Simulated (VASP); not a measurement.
# HgPd (P4/mmm) in VASP: notebook, part 2 of 2

VASP 6.6.1.

## Step 3: Single point, LDA

Contents of INCAR:

```
  ALGO = Normal
  EDIFF = 1E-6
  ENCUT = 520
  ISIF = 2
  ISMEAR = -1
  LASPH = True
  LCHARG = True
  LELF = True
  LREAL = False
  LVHAR = True
  LWAVE = False
  NBANDS = 18
  NELM = 80
  PREC = Accurate
  SIGMA = 0.08
```

Contents of KPOINTS:

```
k-points
0
Gamma
  10 10 10
```

Contents of POSCAR:

```
HgPd
1.0
    2.9866873877      0.0000000000      0.0000000000
    0.0000000000      2.9866873877      0.0000000000
    0.0000000000      0.0000000000      3.6861335991
Hg Pd
1 1
Direct
    0.0000000000      0.0000000000      0.0000000000
    0.5000000000      0.5000000000      0.5000000000
```

Potentials or basis: VASP PAW LDA potentials, release 64 (Hg, Pd).

On the command line:

```
$ cat potpaw_LDA.64/Hg/POTCAR potpaw_LDA.64/Pd/POTCAR > POTCAR
$ mpirun -np 1 vasp_std > vasp.out
```

Wall time 17 s (1 thread of Intel Xeon 6975P-C (Granite Rapids), shared host); peak memory 0.19 GiB.

It converged, with:

| Quantity | Value |
| --- | --- |
| Free energy | -7.9558 eV |
| Pressure | 1.8 GPa |
| Band gap on the k mesh | zero (bands 11 and 12 overlap by 3.99 eV) |

Stress tensor (GPa, compression positive):
```
1.75 0.00 0.00
0.00 1.75 0.00
0.00 0.00 1.88
```

Levels at points of the mesh, in eV from the Fermi level:
```
           k point  band 7  band 8  band 9  band 10  band 11  band 12  band 13  band 14  band 15  band 16
(0.00, 0.00, 0.00)   -3.52   -2.81   -1.52    -1.52    -1.38     2.49     8.36     8.36     8.61    15.46
(0.50, 0.00, 0.00)   -3.68   -3.62   -3.60    -2.53    -2.02     0.28    10.03    10.35    11.22    11.35
(0.50, 0.50, 0.00)   -1.76   -1.67   -1.67    -0.80    -0.13    -0.13     3.46     6.65    10.33    10.99
(0.00, 0.00, 0.50)   -5.72   -3.99   -2.46    -2.46    -1.99    -1.56    13.18    13.18    14.51    14.72
(0.50, 0.00, 0.50)   -3.15   -1.72   -1.66    -1.51    -1.37    -0.96     2.13     4.64    13.82    14.24
(0.50, 0.50, 0.50)   -4.26   -4.26   -1.74    -0.80     1.74     5.57     5.57     6.55     6.55     7.22
```

Caveat: spin-orbit coupling is left out, which moves the levels of the heavy elements.

## Step 4: Relaxation of cell and atoms, LDA

This run uses another cell than the first one, of 16.95 Å³/atom.

Contents of INCAR:

```
PREC = Accurate
ENCUT = 600
EDIFF = 1E-7
ISMEAR = -1
SIGMA = 0.08
LREAL = F
LASPH = T
NELM = 100
ALGO = Normal
ISIF = 3
LWAVE = F
LCHARG = F
GGA = CA
IBRION = 2
NSW = 100
EDIFFG = -0.002
```

Contents of KPOINTS:

```
Automatic mesh
0
Gamma
  10 10 10
```

Contents of POSCAR:

```
HgPd
1.0
    3.0260000000      0.0000000000      0.0000000000
    0.0000000000      3.0260000000      0.0000000000
    0.0000000000      0.0000000000      3.7020000000
Hg Pd
1 1
Direct
    0.0000000000      0.0000000000      0.0000000000
    0.5000000000      0.5000000000      0.5000000000
```

On the command line:

```
$ cat potpaw_LDA.64/Hg/POTCAR potpaw_LDA.64/Pd/POTCAR > POTCAR
$ mpirun -np 1 vasp_std > vasp.out
```

Wall time 1.8 min (1 thread of Intel Xeon 6975P-C (Granite Rapids), shared host); peak memory 0.22 GiB.

It converged, with:

* Free energy: -7.9582 eV
* Relaxed volume: 16.62 Å³/atom
* Relaxed cell: a = 2.995 Å, b = 2.995 Å, c = 3.706 Å, α = 90.00°, β = 90.00°, γ = 90.00°
* Space group after relaxing (to 0.1 Å): P4/mmm (No. 123)
* Energy gained by relaxing: 3.3 meV/atom
* Ionic steps: 12
* Pressure after relaxing: 0.0 GPa
* Band gap on the k mesh: zero (bands 11 and 12 overlap by 3.92 eV)

The path:
```
step  energy change (eV)  largest force (eV/Å)  pressure (GPa)  volume (Å³)
   1              0.0000                0.0000           -3.00        33.90
   2              0.0063                0.0000            4.74        32.37
   3             -0.0063                0.0000           -0.01        33.25
   4             -0.0063                0.0000            0.05        33.24
   5             -0.0064                0.0000            0.05        33.24
   6             -0.0066                0.0000            0.05        33.23
   7             -0.0066                0.0000            0.05        33.23
   8             -0.0066                0.0000            0.06        33.23
   9             -0.0066                0.0000            0.05        33.23
  10             -0.0066                0.0000            0.05        33.23
  11             -0.0066                0.0000           -0.17        33.28
  12             -0.0066                0.0000            0.00        33.24
```

Final structure:
```cif
data_structure
_symmetry_space_group_name_H-M 'P 1'
_symmetry_Int_Tables_number 1
_cell_length_a 2.9949
_cell_length_b 2.9949
_cell_length_c 3.7063
_cell_angle_alpha 90.000
_cell_angle_beta 90.000
_cell_angle_gamma 90.000
_cell_volume 33.24
loop_
_atom_site_label
_atom_site_type_symbol
_atom_site_fract_x
_atom_site_fract_y
_atom_site_fract_z
_atom_site_occupancy
Hg1 Hg 0.00000 0.00000 0.00000 1
Pd1 Pd 0.50000 0.50000 0.50000 1
```

Levels at points of the mesh, in eV from the Fermi level:
| k point | band 7 | band 8 | band 9 | band 10 | band 11 | band 12 | band 13 | band 14 | band 15 |
| --- | --- | --- | --- | --- | --- | --- | --- | --- | --- |
| (0.00, 0.00, 0.00) | -3.47 | -2.78 | -1.51 | -1.51 | -1.35 | 2.46 | 8.35 | 8.35 | 8.45 |
| (0.50, 0.00, 0.00) | -3.62 | -3.58 | -3.56 | -2.48 | -1.99 | 0.29 | 9.92 | 10.23 | 11.11 |
| (0.50, 0.50, 0.00) | -1.74 | -1.66 | -1.66 | -0.78 | -0.08 | -0.08 | 3.40 | 6.59 | 10.25 |
| (0.00, 0.00, 0.50) | -5.64 | -3.93 | -2.41 | -2.41 | -1.97 | -1.53 | 13.09 | 13.09 | 14.45 |
| (0.50, 0.00, 0.50) | -3.11 | -1.70 | -1.62 | -1.49 | -1.35 | -0.92 | 2.07 | 4.58 | 13.82 |
| (0.50, 0.50, 0.50) | -4.18 | -4.18 | -1.72 | -0.78 | 1.71 | 5.52 | 5.52 | 6.51 | 6.51 |

Caveat: spin-orbit coupling is left out, which moves the levels of the heavy elements. LDA usually gives volumes a few per cent too small.

## Step 5: Single point, LDA, non-collinear spin, zero start, spin-orbit coupling

Contents of INCAR:

```
SYSTEM = HgPd
ALGO = Normal
EDIFF = 1E-6
ENCUT = 520
GGA_COMPAT = .FALSE.
ISIF = 2
ISMEAR = -1
LASPH = .TRUE.
LCHARG = .TRUE.
LMAXMIX = 4
LORBIT = 11
LORBMOM = .TRUE.
LREAL = .FALSE.
LSORBIT = .TRUE.
LVHAR = .TRUE.
LWAVE = .FALSE.
MAGMOM = 0 0 0 0 0 0
NBANDS = 34
NELM = 150
PREC = Accurate
SIGMA = 0.08
```

Contents of KPOINTS:

```
k-points
0
G
  10 10 10
  0 0 0
```

Contents of POSCAR:

```
HgPd
1.0
    2.9866873877      0.0000000000      0.0000000000
    0.0000000000      2.9866873877      0.0000000000
    0.0000000000      0.0000000000      3.6861335991
Hg Pd
1 1
Direct
    0.0000000000      0.0000000000      0.0000000000
    0.5000000000      0.5000000000      0.5000000000
```

Potentials or basis: VASP PAW LDA potentials, release 64 (Hg, Pd).

On the command line:

```
$ cat potpaw_LDA.64/Hg/POTCAR potpaw_LDA.64/Pd/POTCAR > POTCAR
$ mpirun -np 1 vasp_ncl > vasp.out
```

OUTCAR:

```text
SYSTEM = HgPd
   EDIFF = 1E-6
   ENCUT = 520
   ISIF = 2
   ISMEAR = -1
   LASPH = .TRUE.
   LORBIT = 11
   LREAL = .FALSE.
   LSORBIT = .TRUE.
   NELM = 150
   PREC = Accurate

 ion  position               nearest neighbor table
   1  0.000  0.000  0.000-   2 2.80   2 2.80   2 2.80   2 2.80   2 2.80   2 2.80   2 2.80   2 2.80

   2  0.500  0.500  0.500-   1 2.80   1 2.80   1 2.80   1 2.80   1 2.80   1 2.80   1 2.80   1 2.80

  LATTYP: Found a simple tetragonal cell.
 ALAT       =     2.9866873877
 C/A-ratio  =     1.2341879549

  Lattice vectors:

 A1 = (   2.9866873877,   0.0000000000,   0.0000000000)
 A2 = (   0.0000000000,   2.9866873877,   0.0000000000)
 A3 = (   0.0000000000,   0.0000000000,   3.6861335991)

[... 1182 lines left out ...]
 l=   3
     0.0000000     0.0000000     0.0000000     0.0000000     0.0000000     0.0000000     0.0000000
     0.0000000     0.0000000     0.0000000     0.0000000     0.0000000     0.0000000     0.0000000
     0.0000000     0.0000000     0.0000000     0.0000000     0.0000000     0.0000000     0.0000000
     0.0000000     0.0000000     0.0000000     0.0000000     0.0000000     0.0000000     0.0000000
     0.0000000     0.0000000     0.0000000     0.0000000     0.0000000     0.0000000     0.0000000
     0.0000000     0.0000000     0.0000000     0.0000000     0.0000000     0.0000000     0.0000000
     0.0000000     0.0000000     0.0000000     0.0000000     0.0000000     0.0000000     0.0000000

 total charge

# of ion       s       p       d       tot
------------------------------------------
    1        0.766   0.520   9.340  10.626
    2        0.404   0.427   8.628   9.459
--------------------------------------------------
tot          1.170   0.947  17.967  20.084

 magnetization (x)

# of ion       s       p       d       tot
------------------------------------------
    1       -0.000  -0.000  -0.000  -0.000
    2        0.000  -0.000   0.000  -0.000
--------------------------------------------------
tot         -0.000  -0.000  -0.000  -0.000

 magnetization (y)

# of ion       s       p       d       tot
------------------------------------------
    1        0.000   0.000   0.000   0.000
    2       -0.000   0.000   0.000  -0.000
--------------------------------------------------
tot         -0.000   0.000   0.000  -0.000

 magnetization (z)

# of ion       s       p       d       tot
------------------------------------------
    1        0.000   0.000  -0.000  -0.000
    2        0.000   0.000   0.000   0.000
--------------------------------------------------
tot          0.000   0.000  -0.000   0.000
```

It took 82 s on 1 thread of Intel Xeon 6975P-C (Granite Rapids), shared host; peak memory 0.33 GiB.

What came out:

- Free energy: -8.3165 eV
- Pressure: 1.1 GPa
- Net moment: 0.00 μB per cell
- Valence electrons inside the program's atomic spheres: Hg 10.63; Pd 9.46

Moments on the atoms (μB; x, y, z):
```
Hg  0.00 0.00 0.00
Pd  0.00 0.00 0.00
```

## Step 6: The runs side by side

| task | spin | cell | cutoff (eV) | gap on the mesh (eV) | pressure (GPa) |
| --- | --- | --- | --- | --- | --- |
| single point | off | a = 2.987, b = 2.987, c = 3.686 Å, 2 atoms | 520 | none | 1.8 |
| relaxation of cell and atoms | off | relaxed from a = 3.026, b = 3.026, c = 3.702 Å, 2 atoms | 600 | none | 0.0 |
| single point | non-collinear, zero start, SOC | a = 2.987, b = 2.987, c = 3.686 Å, 2 atoms | 520 | - | 1.1 |

Alike in all rows: level LDA; potentials or basis VASP PAW LDA potentials, release 64 (Hg, Pd); k mesh 10 × 10 × 10; smearing fermi-dirac 0.08 eV.

Caveats: spin-orbit coupling is left out, which moves the levels of the heavy elements (at least some runs).

Total energies depend on the potentials used, so only differences within one code and one set of settings carry meaning.
